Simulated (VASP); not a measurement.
# Si3Mo5 (I4/mcm) in VASP: single point with PBEsol

Aim: the single point of Si3Mo5 with PBEsol.

All numbers are computed with VASP 6.6.1; they aren't measurements. Logs are shortened: lines on timing, memory, paths and dates and some standing lists are left out, and cuts for length are marked.

## Step 1: The cell of the first run

It takes space group I4/mcm (No. 140, tetragonal). Conventional cell: a = 9.777 Å, b = 9.777 Å, c = 4.982 Å, α = 90.00°, β = 90.00°, γ = 90.00°. Within 3.3 Å of Si (site symmetry 422) lie 2 Si at 2.49 Å and 8 Mo at 2.63 Å. Within 3.4 Å of Si (site symmetry m2m) lie 10 Mo at 2.57 to 2.85 Å and 2 Si at 3.39 Å. Within 3.3 Å of Mo (site symmetry -42m) lie 10 Mo at 2.49 to 3.06 Å and 4 Si at 2.62 Å. Within 3.4 Å of Mo (site symmetry m) lie 6 Si at 2.57 to 2.85 Å and 9 Mo at 2.75 to 3.28 Å.

## Step 2: Single point, PBEsol (14.88 Å³/atom)

The input, INCAR:

```
ALGO = Fast
EDIFF = 1E-6
ENCUT = 520
GGA = PS
ISIF = 2
ISMEAR = 0
LASPH = True
LCHARG = True
LELF = True
LREAL = Auto
LVHAR = True
LWAVE = False
NBANDS = 96
NELM = 80
PREC = Accurate
SIGMA = 0.1
```

The input, KPOINTS:

```
k-points
0
Gamma
  8 8 8
```

The input, POSCAR:

```
Si3Mo5
1.0
   -4.8886680111      4.8886680111      2.4909178001
    4.8886680111     -4.8886680111      2.4909178001
    4.8886680111      4.8886680111     -2.4909178001
Si Mo
6 10
Direct
    0.2500000000      0.2500000000      0.0000000000
    0.7500000000      0.7500000000      0.0000000000
    0.6670484192      0.1670484192      0.8340968385
    0.1670484192      0.3329515808      0.5000000000
    0.3329515808      0.8329515808      0.1659031615
    0.8329515808      0.6670484192      0.5000000000
    0.7500000000      0.2500000000      0.5000000000
    0.2500000000      0.7500000000      0.5000000000
    0.2247110104      0.0766067082      0.3013177187
    0.0766067082      0.7752889896      0.8518956978
    0.7752889896      0.9233932918      0.6986822813
    0.9233932918      0.2247110104      0.1481043022
    0.2752889896      0.5766067082      0.8518956978
    0.4233932918      0.2752889896      0.6986822813
    0.7247110104      0.4233932918      0.1481043022
    0.5766067082      0.7247110104      0.3013177187
```

Potentials or basis: VASP PAW PBE potentials, release 64 (Si, Mo_sv).

The run is started by

```bash
$ cat potpaw_PBE.64/Si/POTCAR potpaw_PBE.64/Mo_sv/POTCAR > POTCAR
$ mpirun -np 1 vasp_std > vasp.out
```

OUTCAR:

```text
EDIFF = 1E-6
   ENCUT = 520
   GGA = PS
   ISIF = 2
   ISMEAR = 0
   LASPH = True
   LREAL = Auto
   NELM = 80
   PREC = Accurate

 ion  position               nearest neighbor table
   1  0.250  0.250  0.000-   2 2.49   2 2.49  12 2.63  13 2.63  15 2.63  10 2.63  16 2.63  11 2.63
                            14 2.63   9 2.63
   2  0.750  0.750  0.000-   1 2.49   1 2.49  12 2.63  13 2.63  15 2.63  10 2.63   9 2.63  14 2.63
                            16 2.63  11 2.63
   3  0.667  0.167  0.834-  12 2.57  15 2.57  14 2.61  11 2.61   8 2.62   7 2.62  13 2.85  10 2.85
                            13 2.85  10 2.85
   4  0.167  0.333  0.500-   9 2.57  14 2.57  13 2.61  12 2.61   7 2.62   8 2.62  11 2.85  16 2.85
                            11 2.85  16 2.85
   5  0.333  0.833  0.166-  10 2.57  13 2.57   9 2.61  16 2.61   7 2.62   8 2.62  12 2.85  15 2.85
                            12 2.85  15 2.85
   6  0.833  0.667  0.500-  11 2.57  16 2.57  15 2.61  10 2.61   7 2.62   8 2.62   9 2.85  14 2.85
                            14 2.85   9 2.85
   7  0.750  0.250  0.500-   8 2.49   8 2.49   4 2.62   6 2.62   5 2.62   3 2.62  14 3.06  11 3.06
                             9 3.06  16 3.06  15 3.06  10 3.06  12 3.06  13 3.06
   8  0.250  0.750  0.500-   7 2.49   7 2.49   4 2.62   6 2.62   3 2.62   5 2.62  16 3.06   9 3.06
                            11 3.06  14 3.06  10 3.06  12 3.06  15 3.06  13 3.06
   9  0.225  0.077  0.301-   4 2.57   5 2.61   2 2.63   1 2.63  14 2.75   6 2.85   6 2.85  15 2.91
                            15 2.91   8 3.06   7 3.06  16 3.22  16 3.22  12 3.28  10 3.28
  10  0.077  0.775  0.852-   5 2.57   6 2.61   1 2.63   2 2.63  13 2.75   3 2.85   3 2.85  14 2.91
                            14 2.91   7 3.06   8 3.06  15 3.22  15 3.22  11 3.28   9 3.28
  11  0.775  0.923  0.699-   6 2.57   3 2.61   1 2.63   2 2.63  16 2.75   4 2.85   4 2.85  13 2.91
                            13 2.91   7 3.06   8 3.06  14 3.22  14 3.22  10 3.28  12 3.28
  12  0.923  0.225  0.148-   3 2.57   4 2.61   1 2.63   2 2.63  15 2.75   5 2.85   5 2.85  16 2.91
                            16 2.91   7 3.06   8 3.06  13 3.22  13 3.22   9 3.28  11 3.28
  13  0.275  0.577  0.852-   5 2.57   4 2.61   1 2.63   2 2.63  10 2.75   3 2.85   3 2.85  11 2.91
                            11 2.91   7 3.06   8 3.06  12 3.22  12 3.22  14 3.28  16 3.28
  14  0.423  0.275  0.699-   4 2.57   3 2.61   2 2.63   1 2.63   9 2.75   6 2.85   6 2.85  10 2.91
                            10 2.91   7 3.06   8 3.06  11 3.22  11 3.22  13 3.28  15 3.28
  15  0.725  0.423  0.148-   3 2.57   6 2.61   1 2.63   2 2.63  12 2.75   5 2.85   5 2.85   9 2.91
                             9 2.91   7 3.06   8 3.06  10 3.22  10 3.22  16 3.28  14 3.28
  16  0.577  0.725  0.301-   6 2.57   5 2.61   1 2.63   2 2.63  11 2.75   4 2.85   4 2.85  12 2.91
                            12 2.91   8 3.06   7 3.06   9 3.22   9 3.22  15 3.28  13 3.28

  LATTYP: Found a body centered tetragonal cell.
 ALAT       =     9.7773360222
 C/A-ratio  =     0.5095289339

  Lattice vectors:

 A1 = (  -4.8886680111,   4.8886680111,   2.4909178001)
 A2 = (   4.8886680111,  -4.8886680111,   2.4909178001)
 A3 = (   4.8886680111,   4.8886680111,  -2.4909178001)

Analysis of symmetry for initial positions (statically):
=====================================================================
 Subroutine PRICEL returns:
 Original cell was already a primitive cell.

 Routine SETGRP: Setting up the symmetry group for a
 body centered tetragonal supercell.

 Subroutine GETGRP returns: Found 16 space group operations
 (whereof  8 operations were pure point group operations)
 out of a pool of 16 trial point group operations.

The static configuration has the point symmetry C_4h.
 The point group associated with its full space group is D_4h.

Analysis of symmetry for dynamics (positions and initial velocities):
=====================================================================
 Subroutine PRICEL returns:
 Original cell was already a primitive cell.

 Routine SETGRP: Setting up the symmetry group for a
 body centered tetragonal supercell.

 Subroutine GETGRP returns: Found 16 space group operations
 (whereof  8 operations were pure point group operations)
 out of a pool of 16 trial point group operations.

The dynamic configuration has the point symmetry C_4h.
 The point group associated with its full space group is D_4h.

 Subroutine INISYM returns: Found 16 space group operations
 (whereof  8 operations are pure point group operations),
 and found     1 'primitive' translations

----------------------------------------------------------------------------------------

                                     Primitive cell

  volume of cell :     238.1225

  direct lattice vectors                    reciprocal lattice vectors
    -4.888668011  4.888668011  2.490917800     0.000000000  0.102277348  0.200729225
[... 57 lines left out ...]

  Length of vectors
     0.028160499  0.028160499  0.018080252

  Shift w.r.t. Gamma in fractional coordinates (k-lattice)
     0.000000000  0.000000000  0.000000000

 Subroutine IBZKPT returns following result:
 ===========================================

 Found     59 irreducible k-points:

 Following reciprocal coordinates:
            Coordinates               Weight
  0.000000  0.000000  0.000000      1.000000
  0.125000  0.000000 -0.000000      8.000000
  0.250000  0.000000 -0.000000      8.000000
  0.375000 -0.000000  0.000000      8.000000
  0.500000  0.000000 -0.000000      4.000000
  0.125000  0.125000 -0.000000      8.000000
[... 16 lines left out ...]
  0.250000  0.125000  0.125000     16.000000
  0.375000  0.125000  0.125000      8.000000
 [... further k-points ...]
   k-points           NKPTS =     59   k-points in BZ     NKDIM =     59   number of bands    NBANDS=     96
   number of dos      NEDOS =    301   number of ions     NIONS =     16
   total plane-waves  NPLWV = 175616
   dimension x,y,z NGX =    56 NGY =   56 NGZ =   56
   dimension x,y,z NGXF=   112 NGYF=  112 NGZF=  112
   ions per type =               6  10
   NGX,Y,Z   is equivalent  to a cutoff of  12.67, 12.67, 12.67 a.u.
   NGXF,Y,Z  is equivalent  to a cutoff of  25.34, 25.34, 25.34 a.u.
 SYSTEM =  unknown system
   PREC   = accura    normal or accurate (medium, high low for compatibility)
   ISTART =      0    job   : 0-new  1-cont  2-samecut
   ICHARG =      2    charge: 1-file 2-atom 10-const
   ISPIN  =      1    spin polarized calculation?
   LNONCOLLINEAR =      F non collinear calculations
   LSORBIT =      F    spin-orbit coupling
   LASPH  =      T    aspherical Exc in radial PAW
   ENCUT  =  520.0 eV  38.22 Ry    6.18 a.u.  13.66 13.66 13.66*2*pi/ulx,y,z
   NELM   =     80;   NELMIN=  2; NELMDL= -5     # of ELM steps
   EDIFF  = 0.1E-05   stopping-criterion for ELM
   LREAL  =      T    real-space projection
   EDIFFG = 0.1E-04   stopping-criterion for IOM
   NSW    =      0    number of steps for IOM
   IBRION =     -1    ionic relax: 0-MD 1-quasi-New 2-CG
   NFREE  =      0    steps in history (QN), initial steepest desc. (CG)
   ISIF   =      2    stress and relaxation
   ISYM   =      2    0-nonsym 1-usesym 2-fastsym
   POTIM  = 0.5000    time-step for ionic-motion
   TEBEG  =    0.0;   TEEND  =   0.0 temperature during run
   PSTRESS=    0.0 pullay stress
   NELECT =     164.0000    total number of electrons
   NUPDOWN=      -1.0000    fix difference up-down
   EMIN   =  10.00;   EMAX   =-10.00  energy-range for DOS
   EFERMI =   0.00;   METHOD = LEGACY
   ISMEAR =     0;   SIGMA  =   0.10  broadening in eV -4-tet -1-fermi 0-gaus
   EFERMI_NEDOS =   21; number of points for ismear=-14 and -15
   IALGO  =     68    algorithm
   IMIX   =      4    mixing-type and parameters
     AMIX     =   0.40;   BMIX     =  1.00
     AMIX_MAG =   1.60;   BMIX_MAG =  1.00
  volume/ion in A,a.u.               =      14.88       100.43
  Fermi-wavevector in a.u.,A,eV,Ry     =   1.445737  2.732047 28.438291  2.090155
  Thomas-Fermi vector in A             =   2.563885
   LORBIT       =      0    0 simple, 1 ext, 2 COOP (PROOUT), +10 PAW based schemes
   GGA     = PS    functional components
   LHFCALC =     F    Hartree Fock is set to
   AEXX    =    0.0000 exact exchange contribution
   IVDW    =     0    specifies the selected vdW correction
   LEPSILON=     F    determine dielectric tensor
   LRPA    =     F    only Hartree local field effects (RPA)
 non-spin polarized calculation
 RMM-DIIS sequential band-by-band and
 Gauss-broadening in eV      SIGMA  =   0.10
  energy-cutoff  :      520.00
  volume of cell :      238.12
 maximum number of plane-waves:      6445
   NGX = 27   NGY = 27   NGZ = 27

 number of electron     164.0000000 magnetization

 Free energy of the ion-electron system (eV)
  ---------------------------------------------------
  ext. energy  EPLUGINS =         0.00000000
  ---------------------------------------------------
  free energy    TOTEN  =      -159.05582825 eV

  energy without entropy =     -159.01236308  energy(sigma->0) =     -159.03409567

 E-fermi :  11.8243     XC(G=0): -12.8045

 val. band max:       11.8232321201   @ k =  -0.1250  -0.3750   0.1250
 cond. band min:      11.8281221621   @ k =   0.3750   0.3750   0.1250
 fundamental gap:      0.0048900419
 Fermi energy:        11.8242992862

 k-point     1 :       0.0000    0.0000    0.0000
  band No.  band energies     occupation
      1     -49.2734      2.00000
      2     -49.1983      2.00000
      3     -49.1781      2.00000
      4     -49.1781      2.00000
      5     -49.1451      2.00000
      6     -49.1329      2.00000
[... 2317 lines left out ...]
     93      13.3423      0.00000
     94      13.3484      0.00000

 [... further k-points ...]

 [bands above 94 left out]

------------------------ aborting loop because EDIFF is reached ----------------------------------------

  FORCE on cell =-STRESS in cart. coord.  units (eV):
  Direction    XX          YY          ZZ          XY          YZ          ZX
  --------------------------------------------------------------------------------------
  -------------------------------------------------------------------------------------
  Total      -19.0277260    -19.0277260    -19.0857713      0.0000000     -0.0000000      0.0000000
  in kB     -128.0256514   -128.0256514   -128.4162018      0.0000000     -0.0000000      0.0000000
  external PRESSURE =    -128.1558349 kB  Pullay stress =       0.0000000 kB

 VOLUME and BASIS-vectors are now :
 -----------------------------------------------------------------------------
  energy-cutoff  :      520.00
  volume of cell :      238.12
      direct lattice vectors                 reciprocal lattice vectors
    -4.888668011  4.888668011  2.490917800     0.000000000  0.102277348  0.200729225
     4.888668011 -4.888668011  2.490917800     0.102277348  0.000000000  0.200729225
     4.888668011  4.888668011 -2.490917800     0.102277348  0.102277348  0.000000000

 POSITION                                       TOTAL-FORCE (eV/Angst)
 -----------------------------------------------------------------------------------
      0.00000      0.00000      1.24546         0.000000      0.000000     -0.000000
      0.00000      0.00000      3.73638         0.000000      0.000000     -0.000000
      1.63329      6.52196     -0.00000         0.001587      0.001587      0.000000
      3.25538      1.63329      0.00000        -0.001587      0.001587     -0.000000
      3.25538     -1.63329      2.49092        -0.001587     -0.001587     -0.000000
      1.63329      3.25538      2.49092         0.001587     -0.001587     -0.000000
[... 8 lines left out ...]
     -0.74901      2.19708      2.49092         0.000028      0.001499     -0.000000
      2.19708      0.74901      2.49092         0.001499     -0.000028     -0.000000
 -----------------------------------------------------------------------------------
    total drift:                               -0.000000     -0.000000      0.000000

  FREE ENERGIE OF THE ION-ELECTRON SYSTEM (eV)
  ---------------------------------------------------
  free  energy   TOTEN  =      -159.0558282546 eV

  energy  without entropy=     -159.0123630807  energy(sigma->0) =     -159.03409567
```

It took 2 h on 1 thread of AMD EPYC 9755, shared host; peak memory 0.91 GiB.

What came out:

| Property | Result |
| --- | --- |
| Free energy | -159.0558 eV |
| Pressure | -12.8 GPa |
| Band gap on the k mesh | zero (bands 82 and 83 overlap by 0.65 eV) |

Forces in eV/Å, atoms in the order of the input:
```
Si   0.000  0.000  0.000
Si   0.000  0.000  0.000
Si   0.002  0.002  0.000
Si  -0.002  0.002  0.000
Si  -0.002 -0.002  0.000
Si   0.002 -0.002  0.000
Mo   0.000  0.000  0.000
Mo   0.000  0.000  0.000
Mo   0.000  0.001  0.000
Mo  -0.001  0.000  0.000
Mo   0.000 -0.001  0.000
Mo   0.001  0.000  0.000
Mo   0.000 -0.001  0.000
Mo  -0.001  0.000  0.000
Mo   0.000  0.001  0.000
Mo   0.001  0.000  0.000
```

Caveat: the cell stands under tension; the PAW data sets were made with another functional, which shifts forces and pressure a little.
